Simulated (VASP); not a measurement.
# Pd (I4_1/amd) in VASP: a series of runs

Runs on Pd. Level: PBEsol. Tasks: single point.

All numbers are computed with VASP 6.6.1; they aren't measurements. Logs are shortened: lines on timing, memory, paths and dates and some standing lists are left out, and cuts for length are marked.

## 1. The cell of the first run

The structure is tetragonal, space group I4_1/amd (No. 141). The conventional cell has a = 4.922 Å, b = 4.922 Å, c = 2.642 Å, α = 90.00°, β = 90.00°, γ = 90.00°. Within 3.4 Å of Pd (site symmetry -4m2) lie 10 Pd at 2.55 to 3.16 Å.

## 2. Single point, PBEsol

File INCAR:

```
SYSTEM = Pd
PREC     = Accurate       ! precision mode
ENCUT    = 520            ! plane-wave cutoff, eV
EDIFF    = 1E-6           ! SCF threshold, eV
ISMEAR   = 0              ! smearing method
SIGMA    = 0.1            ! smearing width, eV
LREAL    = .False.        ! projectors in reciprocal space
LASPH    = .True.         ! aspherical terms in the spheres
NELM     = 80             ! most SCF steps
ALGO     = Fast           ! electronic algorithm
ISIF     = 2              ! what is computed and relaxed
LWAVE    = .False.        ! write WAVECAR
LCHARG   = .False.        ! write CHGCAR
GGA      = PS             ! functional
NBANDS   = 17             ! bands
```

File KPOINTS:

```
regular mesh
0
Gamma
  24 24 24
  0 0 0
```

File POSCAR:

```
Pd
1.0
   -2.4609249152      2.4609249152      1.3211657758
    2.4609249152     -2.4609249152      1.3211657758
    2.4609249152      2.4609249152     -1.3211657758
Pd
2
Direct
    0.0000000000      0.0000000000      0.0000000000
    0.7500000000      0.2500000000      0.5000000000
```

Potentials or basis: VASP PAW PBE potentials, release 64 (Pd).

The run is started by

```sh
$ cat potpaw_PBE.64/Pd/POTCAR > POTCAR
$ mpirun -np 1 vasp_std > vasp.out
```

OUTCAR:

```text
SYSTEM = Pd
   PREC = Accurate
   ENCUT = 520
   EDIFF = 1E-6
   ISMEAR = 0
   LREAL = .False.
   LASPH = .True.
   NELM = 80
   ISIF = 2
   GGA = PS

 ion  position               nearest neighbor table
   1  0.000  0.000  0.000-   2 2.55   2 2.55   2 2.55   2 2.55   2 3.16   2 3.16   2 3.16   2 3.16

   2  0.750  0.250  0.500-   1 2.55   1 2.55   1 2.55   1 2.55   1 3.16   1 3.16   1 3.16   1 3.16

  LATTYP: Found a body centered tetragonal cell.
 ALAT       =     4.9218498304
 C/A-ratio  =     0.5368574098

  Lattice vectors:

 A1 = (  -2.4609249152,   2.4609249152,   1.3211657758)
 A2 = (   2.4609249152,  -2.4609249152,   1.3211657758)
 A3 = (   2.4609249152,   2.4609249152,  -1.3211657758)

Analysis of symmetry for initial positions (statically):
=====================================================================
 Subroutine PRICEL returns:
 Original cell was already a primitive cell.

 Routine SETGRP: Setting up the symmetry group for a
 body centered tetragonal supercell.

 Subroutine GETGRP returns: Found 16 space group operations
 (whereof  8 operations were pure point group operations)
 out of a pool of 16 trial point group operations.

The static configuration has the point symmetry D_2d.
 The point group associated with its full space group is D_4h.

Analysis of symmetry for dynamics (positions and initial velocities):
=====================================================================
 Subroutine PRICEL returns:
 Original cell was already a primitive cell.

 Routine SETGRP: Setting up the symmetry group for a
 body centered tetragonal supercell.

 Subroutine GETGRP returns: Found 16 space group operations
 (whereof  8 operations were pure point group operations)
 out of a pool of 16 trial point group operations.

The dynamic configuration has the point symmetry D_2d.
 The point group associated with its full space group is D_4h.

 Subroutine INISYM returns: Found 16 space group operations
 (whereof  8 operations are pure point group operations),
 and found     1 'primitive' translations

----------------------------------------------------------------------------------------

                                     Primitive cell

  volume of cell :      32.0047

  direct lattice vectors                    reciprocal lattice vectors
    -2.460924915  2.460924915  1.321165776     0.000000000  0.203175642  0.378453642
     2.460924915 -2.460924915  1.321165776     0.203175642  0.000000000  0.378453642
     2.460924915  2.460924915 -1.321165776     0.203175642  0.203175642  0.000000000

  length of vectors
     3.722604180  3.722604180  3.722604180     0.429543363  0.429543363  0.287333749

  position of ions in fractional coordinates (direct lattice)
     0.000000000  0.000000000  0.000000000
     0.750000000  0.250000000  0.500000000

  ion indices of the primitive-cell ions
   primitive index   ion index
                 1           1
                 2           2

----------------------------------------------------------------------------------------

 KPOINTS: regular mesh

Automatic generation of k-mesh.
 Grid dimensions read from file:
 generate k-points for:   24   24   24

 Generating k-lattice:

  Cartesian coordinates                     Fractional coordinates (reciprocal lattice)
     0.000000000  0.008465652  0.015768902     0.041666667  0.000000000  0.000000000
     0.008465652  0.000000000  0.015768902     0.000000000  0.041666667  0.000000000
     0.008465652  0.008465652  0.000000000     0.000000000  0.000000000  0.041666667

  Length of vectors
     0.017897640  0.017897640  0.011972240

  Shift w.r.t. Gamma in fractional coordinates (k-lattice)
     0.000000000  0.000000000  0.000000000

 Subroutine IBZKPT returns following result:
 ===========================================

 Found   1063 irreducible k-points:

 Following reciprocal coordinates:
            Coordinates               Weight
  0.000000  0.000000  0.000000      1.000000
  0.041667  0.000000 -0.000000      8.000000
  0.083333  0.000000 -0.000000      8.000000
  0.125000 -0.000000  0.000000      8.000000
  0.166667  0.000000 -0.000000      8.000000
  0.208333  0.000000 -0.000000      8.000000
[... 16 lines left out ...]
  0.416667  0.041667  0.000000     16.000000
  0.458333  0.041667  0.000000     16.000000
 [... further k-points ...]
   k-points           NKPTS =   1063   k-points in BZ     NKDIM =   1063   number of bands    NBANDS=     17
   number of dos      NEDOS =    301   number of ions     NIONS =      2
   total plane-waves  NPLWV =  21952
   dimension x,y,z NGX =    28 NGY =   28 NGZ =   28
   dimension x,y,z NGXF=    56 NGYF=   56 NGZF=   56
   ions per type =               2
   NGX,Y,Z   is equivalent  to a cutoff of  12.50, 12.50, 12.50 a.u.
   NGXF,Y,Z  is equivalent  to a cutoff of  25.01, 25.01, 25.01 a.u.
 SYSTEM =  Pd
   PREC   = accura    normal or accurate (medium, high low for compatibility)
   ISTART =      0    job   : 0-new  1-cont  2-samecut
   ICHARG =      2    charge: 1-file 2-atom 10-const
   ISPIN  =      1    spin polarized calculation?
   LNONCOLLINEAR =      F non collinear calculations
   LSORBIT =      F    spin-orbit coupling
   LASPH  =      T    aspherical Exc in radial PAW
   ENCUT  =  520.0 eV  38.22 Ry    6.18 a.u.   6.92  6.92  6.92*2*pi/ulx,y,z
   NELM   =     80;   NELMIN=  2; NELMDL= -5     # of ELM steps
   EDIFF  = 0.1E-05   stopping-criterion for ELM
   LREAL  =      F    real-space projection
   EDIFFG = 0.1E-04   stopping-criterion for IOM
   NSW    =      0    number of steps for IOM
   IBRION =     -1    ionic relax: 0-MD 1-quasi-New 2-CG
   NFREE  =      0    steps in history (QN), initial steepest desc. (CG)
   ISIF   =      2    stress and relaxation
   ISYM   =      2    0-nonsym 1-usesym 2-fastsym
   POTIM  = 0.5000    time-step for ionic-motion
   TEBEG  =    0.0;   TEEND  =   0.0 temperature during run
   PSTRESS=    0.0 pullay stress
   NELECT =      20.0000    total number of electrons
   NUPDOWN=      -1.0000    fix difference up-down
   EMIN   =  10.00;   EMAX   =-10.00  energy-range for DOS
   EFERMI =   0.00;   METHOD = LEGACY
   ISMEAR =     0;   SIGMA  =   0.10  broadening in eV -4-tet -1-fermi 0-gaus
   EFERMI_NEDOS =   21; number of points for ismear=-14 and -15
   IALGO  =     68    algorithm
   IMIX   =      4    mixing-type and parameters
     AMIX     =   0.40;   BMIX     =  1.00
     AMIX_MAG =   1.60;   BMIX_MAG =  1.00
  volume/ion in A,a.u.               =      16.00       107.99
  Fermi-wavevector in a.u.,A,eV,Ry     =   1.399631  2.644919 26.653355  1.958966
  Thomas-Fermi vector in A             =   2.522671
   LORBIT       =      0    0 simple, 1 ext, 2 COOP (PROOUT), +10 PAW based schemes
   GGA     = PS    functional components
   LHFCALC =     F    Hartree Fock is set to
   AEXX    =    0.0000 exact exchange contribution
   IVDW    =     0    specifies the selected vdW correction
   LEPSILON=     F    determine dielectric tensor
   LRPA    =     F    only Hartree local field effects (RPA)
 non-spin polarized calculation
 RMM-DIIS sequential band-by-band and
 Gauss-broadening in eV      SIGMA  =   0.10
  energy-cutoff  :      520.00
  volume of cell :       32.00
 maximum number of plane-waves:       877
   NGX = 13   NGY = 13   NGZ = 13

 number of electron      20.0000001 magnetization

 Free energy of the ion-electron system (eV)
  ---------------------------------------------------
  ext. energy  EPLUGINS =         0.00000000
  ---------------------------------------------------
  free energy    TOTEN  =       -11.12965379 eV

  energy without entropy =      -11.11779208  energy(sigma->0) =      -11.12372293

 E-fermi :   8.5363     XC(G=0): -12.8066

 val. band max:        8.5353320203   @ k =  -0.0417  -0.4583   0.0417
 cond. band min:       8.5371565135   @ k =   0.0833   0.0417  -0.0000
 fundamental gap:      0.0018244932
 Fermi energy:         8.5363283094

 k-point     1 :       0.0000    0.0000    0.0000
  band No.  band energies     occupation
      1       1.7753      2.00000
      2       3.3286      2.00000
      3       3.8660      2.00000
      4       4.4038      2.00000
      5       4.7363      2.00000
      6       7.3396      2.00000
[... 9 lines left out ...]
     16      26.1654      0.00000
     17      26.1654      0.00000

 k-point     2 :       0.0417    0.0000   -0.0000
  band No.  band energies     occupation
      1       1.8343      2.00000
      2       3.3551      2.00000
      3       3.8725      2.00000
      4       4.4639      2.00000
      5       4.7693      2.00000
      6       7.1538      2.00000
[... 9 lines left out ...]
     16      26.1496      0.00000
     17      26.2642      0.00000

 k-point     3 :       0.0833    0.0000   -0.0000
  band No.  band energies     occupation
      1       2.0084      2.00000
      2       3.4332      2.00000
      3       3.8987      2.00000
      4       4.6316      2.00000
      5       4.8659      2.00000
      6       6.8681      2.00000
[... 9 lines left out ...]
     16      26.0874      0.00000
     17      26.5524      0.00000

 k-point     4 :       0.1250   -0.0000    0.0000
  band No.  band energies     occupation
      1       2.2873      2.00000
      2       3.5581      2.00000
      3       3.9519      2.00000
      4       4.8736      2.00000
      5       5.0241      2.00000
      6       6.5308      2.00000
[... 9 lines left out ...]
     16      25.9165      0.00000
     17      26.9046      0.00000
[... 343 lines left out ...]
      1       3.7920      2.00000
      2       3.9305      2.00000
      3       4.5801      2.00000
      4       5.0011      2.00000
      5       5.7744      2.00000
      6       6.3528      2.00000
[... 9 lines left out ...]
     16      22.5070      0.00000
     17      23.5355      0.00000

 k-point    23 :       0.4167    0.0417    0.0000
  band No.  band energies     occupation
      1       3.7683      2.00000
      2       3.8542      2.00000
      3       4.6265      2.00000
      4       4.8730      2.00000
      5       5.9848      2.00000
      6       6.2902      2.00000
[... 9 lines left out ...]
     16      22.2936      0.00000
     17      23.3396      0.00000

 k-point    24 :       0.4583    0.0417    0.0000
  band No.  band energies     occupation
      1       3.7710      2.00000
      2       3.8232      2.00000
      3       4.6100      2.00000
      4       4.8294      2.00000
      5       6.1297      2.00000
      6       6.2519      2.00000
[... 9 lines left out ...]
     16      22.2594      0.00000
     17      23.2544      0.00000

 [... further k-points ...]
[... 5 lines left out ...]
  --------------------------------------------------------------------------------------
  -------------------------------------------------------------------------------------
  Total       -0.0990265     -0.0990265     -0.0665447      0.0000000     -0.0000000      0.0000000
  in kB       -4.9573300     -4.9573300     -3.3312715      0.0000000     -0.0000000      0.0000000
  external PRESSURE =      -4.4153105 kB  Pullay stress =       0.0000000 kB

 VOLUME and BASIS-vectors are now :
 -----------------------------------------------------------------------------
  energy-cutoff  :      520.00
  volume of cell :       32.00
      direct lattice vectors                 reciprocal lattice vectors
    -2.460924915  2.460924915  1.321165776     0.000000000  0.203175642  0.378453642
     2.460924915 -2.460924915  1.321165776     0.203175642  0.000000000  0.378453642
     2.460924915  2.460924915 -1.321165776     0.203175642  0.203175642  0.000000000

 POSITION                                       TOTAL-FORCE (eV/Angst)
 -----------------------------------------------------------------------------------
      0.00000      0.00000      0.00000        -0.000000      0.000000      0.000000
     -0.00000      2.46092      0.66058         0.000000     -0.000000     -0.000000
 -----------------------------------------------------------------------------------
    total drift:                               -0.000000      0.000000      0.000000

  FREE ENERGIE OF THE ION-ELECTRON SYSTEM (eV)
  ---------------------------------------------------
  free  energy   TOTEN  =       -11.1296537938 eV

  energy  without entropy=      -11.1177920754  energy(sigma->0) =      -11.12372293
```

It took 11 min on 1 thread of Intel Xeon Platinum 8259CL at 2.50GHz (Skylake/Cascade Lake), shared host; peak memory 0.55 GiB.

Results:

```
Free energy            : -11.1297 eV
Pressure               : -0.4 GPa
Band gap on the k mesh : zero (bands 10 and 11 overlap by 1.14 eV)
```

Stress tensor (GPa, compression positive):
```
-0.50  0.00  0.00
 0.00 -0.50  0.00
 0.00  0.00 -0.33
```

Caveat: the PAW data sets were made with another functional, which shifts forces and pressure a little.

## 3. Single point, PBEsol

This run uses another cell than the first one, of 15.43 Å³/atom.

File INCAR:

```
PREC     = Accurate       # precision mode
ENCUT    = 500            # plane-wave cutoff, eV
EDIFF    = 1E-6           # SCF threshold, eV
ISMEAR   = 0              # smearing method
SIGMA    = 0.1            # smearing width, eV
LREAL    = False          # projectors in reciprocal space
LASPH    = True           # aspherical terms in the spheres
NELM     = 120            # most SCF steps
ALGO     = Normal         # electronic algorithm
ISIF     = 2              # what is computed and relaxed
LWAVE    = False          # write WAVECAR
LCHARG   = False          # write CHGCAR
GGA      = PS             # functional
NBANDS   = 17             # bands
GGA_COMPAT= False
```

File KPOINTS:

```
Automatic mesh
0
Gamma
  8 8 8
```

File POSCAR:

```
Pd
1.0
   -2.4181207287      2.4181207287      1.3191294947
    2.4181207287     -2.4181207287      1.3191294947
    2.4181207287      2.4181207287     -1.3191294947
Pd
2
Direct
    0.0000000000      0.0000000000      0.0000000000
    0.7500000000      0.2500000000      0.5000000000
```

Potentials or basis: VASP PAW PBE potentials, release 64 (Pd).

The run is started by

```sh
$ cat potpaw_PBE.64/Pd/POTCAR > POTCAR
$ mpirun -np 1 vasp_std > vasp.out
```

OUTCAR:

```text
PREC = Accurate
   ENCUT = 500
   EDIFF = 1E-6
   ISMEAR = 0
   LREAL = False
   LASPH = True
   NELM = 120
   ISIF = 2
   GGA = PS

 ion  position               nearest neighbor table
   1  0.000  0.000  0.000-   2 2.51   2 2.51   2 2.51   2 2.51   2 3.12   2 3.12   2 3.12   2 3.12

   2  0.750  0.250  0.500-   1 2.51   1 2.51   1 2.51   1 2.51   1 3.12   1 3.12   1 3.12   1 3.12

  LATTYP: Found a body centered tetragonal cell.
 ALAT       =     4.8362414574
 C/A-ratio  =     0.5455184595

  Lattice vectors:

 A1 = (  -2.4181207287,   2.4181207287,   1.3191294947)
 A2 = (   2.4181207287,  -2.4181207287,   1.3191294947)
 A3 = (   2.4181207287,   2.4181207287,  -1.3191294947)

Analysis of symmetry for initial positions (statically):
=====================================================================
 Subroutine PRICEL returns:
 Original cell was already a primitive cell.

 Routine SETGRP: Setting up the symmetry group for a
 body centered tetragonal supercell.

 Subroutine GETGRP returns: Found 16 space group operations
 (whereof  8 operations were pure point group operations)
 out of a pool of 16 trial point group operations.
[... 159 lines left out ...]
  ext. energy  EPLUGINS =         0.00000000
  ---------------------------------------------------
  free energy    TOTEN  =       -11.08849429 eV

  energy without entropy =      -11.07431399  energy(sigma->0) =      -11.08140414

 E-fermi :   9.1161     XC(G=0): -13.0283

 val. band max:        9.1055475095   @ k =  -0.1250  -0.1250   0.1250
 cond. band min:       9.1284037268   @ k =   0.1250   0.0000   0.0000
 fundamental gap:      0.0228562173
 Fermi energy:         9.1161437916

 k-point     1 :       0.0000    0.0000    0.0000
  band No.  band energies     occupation
      1       2.0900      2.00000
      2       3.5659      2.00000
      3       4.1718      2.00000
      4       4.8839      2.00000
      5       5.2332      2.00000
      6       7.7914      2.00000
[... 457 lines left out ...]
      4       5.7455      2.00000
      5       5.8168      2.00000
      6       7.0887      2.00000
[... 9 lines left out ...]
     16      24.2439      0.00000
     17      24.7733      0.00000

 [... further k-points ...]
[... 5 lines left out ...]
  --------------------------------------------------------------------------------------
  -------------------------------------------------------------------------------------
  Total        1.4453135      1.4453135      0.8925424      0.0000000     -0.0000000     -0.0000000
  in kB       75.0532059     75.0532059     46.3485390      0.0000000     -0.0000000     -0.0000000
  external PRESSURE =      65.4849836 kB  Pullay stress =       0.0000000 kB

 VOLUME and BASIS-vectors are now :
 -----------------------------------------------------------------------------
  energy-cutoff  :      500.00
  volume of cell :       30.85
      direct lattice vectors                 reciprocal lattice vectors
    -2.418120729  2.418120729  1.319129495     0.000000000  0.206772141  0.379037844
     2.418120729 -2.418120729  1.319129495     0.206772141  0.000000000  0.379037844
     2.418120729  2.418120729 -1.319129495     0.206772141  0.206772141  0.000000000

 POSITION                                       TOTAL-FORCE (eV/Angst)
 -----------------------------------------------------------------------------------
      0.00000      0.00000      0.00000        -0.000000     -0.000000      0.000000
      0.00000      2.41812      0.65956         0.000000      0.000000     -0.000000
 -----------------------------------------------------------------------------------
    total drift:                               -0.000000      0.000000      0.000000

  FREE ENERGIE OF THE ION-ELECTRON SYSTEM (eV)
  ---------------------------------------------------
  free  energy   TOTEN  =       -11.0884942880 eV

  energy  without entropy=      -11.0743139857  energy(sigma->0) =      -11.08140414
```

stdout:

```text
POSCAR found type information on POSCAR Pd
 POSCAR found :  1 types and       2 ions
 scaLAPACK will be used
 -----------------------------------------------------------------------------
|                                                                             |
|                                                                             |
|     You enforced a specific xc type in the INCAR file but a different       |
|     I HOPE YOU KNOW WHAT YOU ARE DOING!                                     |
|                                                                             |
 -----------------------------------------------------------------------------

 LDA part: xc-table for (Slater+PW92), standard interpolation
 POSCAR, INCAR and KPOINTS ok, starting setup
 FFT: planning ... GRIDC
 FFT: planning ... GRID_SOFT
 FFT: planning ... GRID
 WAVECAR not read
 entering main loop
```

It took 23 s on 1 thread of Intel Xeon 8481C, shared host; peak memory 0.17 GiB.

What came out:

```yaml
Free_energy: -11.0885 eV
Pressure: 6.5 GPa
Band_gap_on_the_k_mesh: zero (bands 10 and 11 overlap by 1.20 eV)
```

Caveat: the cell stands under pressure; the PAW data sets were made with another functional, which shifts forces and pressure a little.

The gap in the log of VASP goes by the Fermi energy; the results here count the filled bands.